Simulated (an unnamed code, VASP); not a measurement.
# SnO2 in VASP and in the unnamed code

```
Sn O
1.0
     0.00000    2.57198    2.57198
     2.57198    0.00000    2.57198
     2.57198    2.57198    0.00000
Sn O
1 2
Cartesian
  0.0000 0.0000 0.0000
  1.2860 1.2860 1.2860
  3.8580 3.8580 3.8580
```

Alike in both runs: functional PBE; k mesh 14 × 14 × 14; occupations gaussian, width 0.1 eV; no spin polarisation.

The unnamed code relaxed the structure, and its values are those at the end. VASP's run is a single point on that final structure, the one shown.

|  | VASP | unnamed code |
| --- | --- | --- |
| version | VASP 6.6.1 | unnamed code |
| potentials or method | VASP PAW PBE potentials, release 64 (Sn_d, O) | scalar-relativistic, plane waves, PAW |
| plane-wave cutoff (eV) | 520 | 420 |
| valence electrons in the cell | 26 | 26 |

|  | VASP | unnamed code | unnamed code less VASP |
| --- | --- | --- | --- |
| gap on the k mesh at the Fermi level (eV) | none | none | - |
| pressure (GPa) | 0.5 | -0.1 | -0.56 |

A gap of «none» marks a metal or a gap that the smearing closes.

Time and hardware:

|  | VASP | unnamed code |
| --- | --- | --- |
| wall time | not given | 6.3 s |
| run on | 1 core | 1 thread |
| processor | Intel Xeon 8259CL | Intel Xeon Platinum 8488C (Sapphire Rapids) |
| launch command | `mpirun -np 1 vasp_std > vasp.out` | `dft run input.yaml --threads 1 --pin off --max-ram 2560MiB --backend cpu --events-out ev --progress --plain --runs-dir out` |

Each run was timed once on a host shared with other jobs, which can slow it. The unnamed code's time covers its whole relaxation, of 2 steps. The unnamed code was a development build. These times show the scale of the cost.
